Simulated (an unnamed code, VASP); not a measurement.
**OsBr2 in VASP and in the unnamed code**

The input POSCAR:

```
OsBr2
1.0
    3.7935430129      0.0000000000      0.0000000000
   -1.8967715064      3.2853046196      0.0000000000
    0.0000000000      0.0000000000     30.1507204936
Os Br
1 2
Direct
    0.0000000000      0.0000000000      0.2985003294
    0.3333333333      0.6666666667      0.3410729710
    0.6666666667      0.3333333333      0.2559276879
```

INCAR.step1

```
SYSTEM = OsBr2
PREC     = Accurate       ! precision mode
ENCUT    = 520            ! plane-wave cutoff, eV
EDIFF    = 1E-5           ! SCF threshold, eV
ISMEAR   = 0              ! smearing method
SIGMA    = 0.01           ! smearing width, eV
LREAL    = .FALSE.        ! projectors in reciprocal space
LASPH    = .TRUE.         ! aspherical terms in the spheres
NELM     = 100            ! most SCF steps
ALGO     = Normal         ! electronic algorithm
ISIF     = 2              ! what is computed and relaxed
LWAVE    = .TRUE.         ! write WAVECAR
LCHARG   = .FALSE.        ! write CHGCAR
LDIPOL   = .TRUE.       
IDIPOL   = 3            
DIPOL    = 0.5 0.5 0.299
NBANDS   = 18             ! bands
GGA      = PE             ! functional
```

Contents of INCAR.step2:

```
SYSTEM = OsBr2
PREC     = Accurate       ! precision mode
ENCUT    = 520            ! plane-wave cutoff, eV
EDIFF    = 1E-7           ! SCF threshold, eV
ISMEAR   = 0              ! smearing method
SIGMA    = 0.01           ! smearing width, eV
LREAL    = .FALSE.        ! projectors in reciprocal space
LASPH    = .TRUE.         ! aspherical terms in the spheres
NELM     = 100            ! most SCF steps
ALGO     = Normal         ! electronic algorithm
ISIF     = 2              ! what is computed and relaxed
LWAVE    = .FALSE.        ! write WAVECAR
LCHARG   = .FALSE.        ! write CHGCAR
LDIPOL   = .TRUE.       
IDIPOL   = 3            
DIPOL    = 0.5 0.5 0.299
GGA      = PE             ! functional
LHFCALC  = .TRUE.         ! exact exchange
AEXX     = 0.25           ! exact-exchange fraction
PRECFOCK = Normal       
NBANDS   = 18             ! bands
ISTART   = 1
```

KPOINTS

```
regular mesh
0
G
  6 6 1
  0 0 0
```

Input for the unnamed code:

```yaml
crystal:
  lattice:
    - [3.7935430129, 0.0, 0.0]
    - [-1.8967715064, 3.2853046196, 0.0]
    - [0.0, 0.0, 30.1507204936]
  atoms:
    - { symbol: Os, position: [0.0, 0.0, 0.2985003294] }
    - { symbol: Br, position: [0.3333333333, 0.6666666667, 0.341072971] }
    - { symbol: Br, position: [0.6666666667, 0.3333333333, 0.2559276879] }
  periodic: [true, true, false]
kpoints:
  mp_grid: { grid: [6, 6, 1] }
  band_path:
    path:
      - [0.0, 0.0, 0.0]
      - [0.5, 0.0, 0.0]
      - [0.3333333333, 0.3333333333, 0.0]
      - [0.0, 0.234375, 0.0]
      - [0.0, 0.229167, 0.0]
      - [0.0, 0.25, 0.0]
    npoints: 1
hamiltonian:
  xc: pbe0
scf:
  occupations: { method: fixed }
  n_extra_bands: 4
output:
  forces: true
  stress: true
  eigenvalues: true
```

Alike in both runs: task single point; functional PBE0; k mesh 6 × 6 × 1; no spin polarisation.

|  | VASP | unnamed code |
| --- | --- | --- |
| version | VASP 6.6.1 | unnamed code |
| potentials or method | VASP PAW PBE potentials, release 64 (Os, Br) | plane waves, PAW |
| plane-wave cutoff (eV) | 520 | 420 |
| occupations | gaussian, width 0.01 eV | fixed |
| valence electrons in the cell | 22 | 30 |

The unnamed code gave:

- gap on the k mesh at the Fermi level (eV): 3.58
- rms of the force components (eV/Å): 0.051

Task: What did VASP give for the same quantities?

Result: gap on the k mesh at the Fermi level (eV): 3.58; rms of the force components (eV/Å): 0.021.

Atom by atom the forces differ by 0.031 eV/Å (rms over components). VASP's potentials hold 22 valence electrons a cell and the unnamed code's 30, so a difference there can come from the potentials and not from the codes. The unnamed code's warnings: stress exchange threshold loose, stress scf threshold loose.

Neither program's run includes spin-orbit coupling.

Time and hardware:

- unnamed code: 32 s of wall time on 1 NVIDIA H100 GPU, with 2 threads of an AMD EPYC 7R13 (Zen 3).

Each time is that of a single run on a shared host, so it is rough. A run may also have computed things that aren't shown. The unnamed code was a development build. These times show the scale of the cost.
